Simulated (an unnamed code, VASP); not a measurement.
## One calculation of GaN, two programs

```
CELL_PARAMETERS angstrom
0.00000 2.25350 2.25350
2.25350 0.00000 2.25350
2.25350 2.25350 0.00000
ATOMIC_POSITIONS crystal
Ga 0.96157 0.96157 0.96157
N 0.75000 0.75000 0.75000
```

Change from the starting cell: all Ga atoms moved +0.300 Å, as atom 1 towards its neighbour atom 2 (N) at 1.952 Å.

Alike in both runs: task single point; functional r2SCAN; k mesh 10 × 10 × 10; occupations gaussian, width 0.2 eV; no spin polarisation.

```csv
,VASP,unnamed code
version,VASP 6.6.1,unnamed code
potentials or method,"VASP PAW PBE potentials, release 64 (Ga_d, N), cutoff 520 eV","scalar-relativistic, plane waves, PAW"
valence electrons in the cell,18,18
```

VASP gave:

- gap on the k mesh at the Fermi level (eV): 1.87
- least direct gap on the mesh (eV): 1.87
- pressure (GPa): 14.7
- traceless stress, the component that is largest in VASP (GPa): 22.55
- rms of the force components (eV/Å): 4.617

Question: Which values does the unnamed code return?

Answer: gap on the k mesh at the Fermi level (eV): 1.86; least direct gap on the mesh (eV): 1.86; pressure (GPa): 13.8; traceless stress, the component that is largest in VASP (GPa): 22.27; rms of the force components (eV/Å): 4.580.

VASP's potentials were made for PBE, not for r2SCAN. Atom by atom the forces differ by 0.037 eV/Å (rms over components).

How long it took:

- unnamed code: 4.6 s of wall time on 1 thread of an Intel Xeon Platinum 8488C (Sapphire Rapids), started by `dft run input.yaml --threads 1 --pin off --max-ram 2560MiB --backend cpu --events-out ev --progress --plain --runs-dir out`.

Each run was timed once on a shared host, so it is rough. A time includes anything else that the run computed. The unnamed code was a development build. These times show the scale of the cost.
